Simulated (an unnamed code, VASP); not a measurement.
One calculation of Al2Au, two programs

The input INCAR:

```
PREC = Accurate
ENCUT = 600
EDIFF = 1E-6
ISMEAR = 0
SIGMA = 0.1
LREAL = F
LASPH = T
NELM = 60
ALGO = Fast
ISIF = 3
LWAVE = F
LCHARG = F
GGA = PE
IBRION = 2
NSW = 80
EDIFFG = -0.01
```

KPOINTS

```
regular mesh
0
Gamma
  12 12 12
```

The input POSCAR:

```
Al2Au
1.0
    0.0000000000      3.0336949417      3.0336949417
    3.0336949417      0.0000000000      3.0336949417
    3.0336949417      3.0336949417      0.0000000000
Al Au
2 1
Direct
    0.2500000000      0.2500000000      0.2500000000
    0.7500000000      0.7500000000      0.7500000000
    0.0000000000      0.0000000000      0.0000000000
```

Input for the unnamed code:

```yaml
crystal:
  lattice:
    - [0.0, 3.0336949417, 3.0336949417]
    - [3.0336949417, 0.0, 3.0336949417]
    - [3.0336949417, 3.0336949417, 0.0]
  atoms:
    - { symbol: Al, position: [0.25, 0.25, 0.25] }
    - { symbol: Al, position: [0.75, 0.75, 0.75] }
    - { symbol: Au, position: [0.0, 0.0, 0.0] }
basis:
  ecutwfc: 420
kpoints:
  mp_grid: { grid: [12, 12, 12] }
hamiltonian:
  xc: pbe
scf:
  occupations: { method: gaussian, width: 0.1 }
output:
  forces: true
  stress: true
  eigenvalues: true
relax:
  adjacent_minimum: "off"
  f_tol: 0.01
  max_steps: 60
  cell: { stress_tol: 0.1 }
```

Alike in both runs: task relaxation of cell and atoms; functional PBE; k mesh 12 × 12 × 12; occupations gaussian, width 0.1 eV; no spin polarisation.

|  | VASP | unnamed code |
| --- | --- | --- |
| version | VASP 6.6.1 | unnamed code |
| potentials or method | VASP PAW PBE potentials, release 64 (Al, Au), cutoff 600 eV | scalar-relativistic, plane waves, PAW |
| valence electrons in the cell | 17 | 25 |

|  | VASP | unnamed code | unnamed code less VASP |
| --- | --- | --- | --- |
| gap on the k mesh at the Fermi level, each at its own relaxed structure (eV) | none | none | - |
| relaxed volume (Å³/atom) | 18.52 | 18.55 | +0.037 |
| relaxed length of the cell vector where the two differ most (Å) | 4.283 | 4.286 | +0.0029 |

A gap of «none» marks a metal or a gap that the smearing closes. VASP's potentials hold 17 valence electrons a cell and the unnamed code's 25, so a difference there can come from the potentials and not from the codes.

Neither program's run includes spin-orbit coupling.
